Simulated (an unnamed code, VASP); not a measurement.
**EuSb in VASP and in the unnamed code**

Contents of INCAR:

```
PREC = Accurate
ENCUT = 600
EDIFF = 1E-7
ISMEAR = 0
SIGMA = 0.05
LREAL = False
LASPH = True
NELM = 150
ALGO = Normal
ISIF = 3
LWAVE = False
LCHARG = False
ISPIN = 2
MAGMOM = 7.36 0
LORBIT = 11
LMAXMIX = 6
GGA = PE
IBRION = 2
NSW = 50
EDIFFG = -0.01
```

Contents of KPOINTS:

```
Automatic mesh
0
Gamma
  10 10 8
```

Contents of POSCAR:

```
EuSb
1.0
    4.2160831551      0.0000000000      0.0000000000
   -2.1080415775      3.6512351168      0.0000000000
    0.0000000000      0.0000000000      4.4062680008
Eu Sb
1 1
Direct
    0.0000000000      0.0000000000      0.0000000000
    0.6666666667      0.3333333333      0.5000000000
```

Input for the unnamed code:

```yaml
crystal:
  lattice:
    - [4.2160831551, 0.0, 0.0]
    - [-2.1080415775, 3.6512351168, 0.0]
    - [0.0, 0.0, 4.4062680008]
  atoms:
    - { symbol: Eu, position: [0.0, 0.0, 0.0], spin: 7.36 }
    - { symbol: Sb, position: [0.6666666667, 0.3333333333, 0.5] }
basis:
  ecutwfc: 420
  ecutrho_ratio: 4
kpoints:
  mp_grid: { grid: [10, 10, 8] }
hamiltonian:
  xc: pbe
scf:
  occupations: { method: gaussian, width: 0.05 }
output:
  forces: true
  stress: true
  eigenvalues: true
  populations: true
magnetization:
  spin_polarized: true
relax:
  f_tol: 0.01
  max_steps: 30
  cell: { stress_tol: 0.04 }
```

Alike in both runs: task relaxation of cell and atoms; functional PBE; k mesh 10 × 10 × 8; occupations gaussian, width 0.05 eV; collinear spin.

```csv
,VASP,unnamed code
version,VASP 6.6.1,unnamed code
potentials or method,"VASP PAW PBE potentials, release 64 (Eu, Sb)","scalar-relativistic, plane waves, PAW"
plane-wave cutoff (eV),600,420
valence electrons in the cell,22,32
```

The unnamed code gave:

| Item | Value |
| --- | --- |
| gap on the k mesh at the Fermi level, each at its own relaxed structure (eV) | none |
| net moment per atom (μB) | 3.35 |
| size of the moment on the site where the two differ most (μB) | 6.70 |
| relaxed volume (Å³/atom) | 33.91 |
| relaxed length of the cell vector where the two differ most in proportion (Å) | 4.406 |

What did VASP give for the same quantities?

gap on the k mesh at the Fermi level, each at its own relaxed structure (eV): none; net moment per atom (μB): 3.35; size of the moment on the site where the two differ most (μB): 6.49; relaxed volume (Å³/atom): 33.81; relaxed length of the cell vector where the two differ most in proportion (Å): 4.399.

Site moments also hang on the region over which each program counts them. A gap of «none» marks a metal or a gap that the smearing closes. VASP's potentials hold 22 valence electrons a cell and the unnamed code's 32, so a difference there can come from the potentials and not from the codes. The unnamed code's warnings: given moment on shells.

Neither program's run includes spin-orbit coupling.

Time and hardware:

- unnamed code: 41 s of wall time on 2 threads of an Arm Neoverse V1, started by `dft run input.yaml --threads 2 --pin off --max-ram 2662MiB --backend cpu --events-out ev --progress --plain --runs-dir out`.

Each time is that of a single run on a host shared with other jobs, which can slow it. The unnamed code's time covers its whole relaxation, of 2 steps. The unnamed code was a development build.
